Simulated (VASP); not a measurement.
Here is a VASP 6.6.1 calculation.

The input INCAR:

```
  PREC = Accurate
  ENCUT = 700
  EDIFF = 1E-6
  ISMEAR = 0
  SIGMA = 0.1
  LREAL = F
  LASPH = T
  NELM = 200
  ALGO = Normal
  ISIF = 2
  LWAVE = F
  LCHARG = T
  ISPIN = 2
  MAGMOM = 0 2 0 0
  LORBIT = 11
  LMAXMIX = 4
  GGA = PE
  LELF = T
  LVHAR = T
  NBANDS = 30
  GGA_COMPAT = F
```

The input KPOINTS:

```
Automatic mesh
0
Gamma
  6 4 4
```

POSCAR

```
TaVN2
1.0
    2.7331715239      0.0000000000      0.0000000000
    0.0000000000      5.5575723387      0.0000000000
    0.0000000000      0.0000000000      4.4986374101
Ta V N
1 1 2
Direct
    0.0000000000      0.0000000000      0.0000000000
    0.0000000000      0.5000000000      0.0000000000
    0.5000000000      0.0000000000      0.3607734160
    0.5000000000      0.0000000000      0.6392265840
```

Potentials or basis: VASP PAW PBE potentials, release 64 (Ta_sv_GW, V_sv, N).

Launch:

```console
$ cat potpaw_PBE.64/Ta_sv_GW/POTCAR potpaw_PBE.64/V_sv/POTCAR potpaw_PBE.64/N/POTCAR > POTCAR
$ mpirun -np 1 vasp_std > vasp.out
```

(1) Predict the net moment.

(2) Predict the pressure.

(3) Predict the largest force.

(4) Predict the site moments.

Results:

(1) 0.44 μB per cell.

(2) -3.9 GPa.

(3) 0.079 eV/Å.

(4) Ta -0.09; V +0.40; N +0.01 μB.

Caveat: the k points lie up to 0.38 Å⁻¹ apart; the standard files for N, O and F lose accuracy on very short bonds; a moment this small can come from the mesh or the smearing.

The PBE single point behind this (4 atoms in its input) took 11 min on one MPI rank of AMD EPYC 7R43 (Zen 3). The host was shared, so the time is rough.
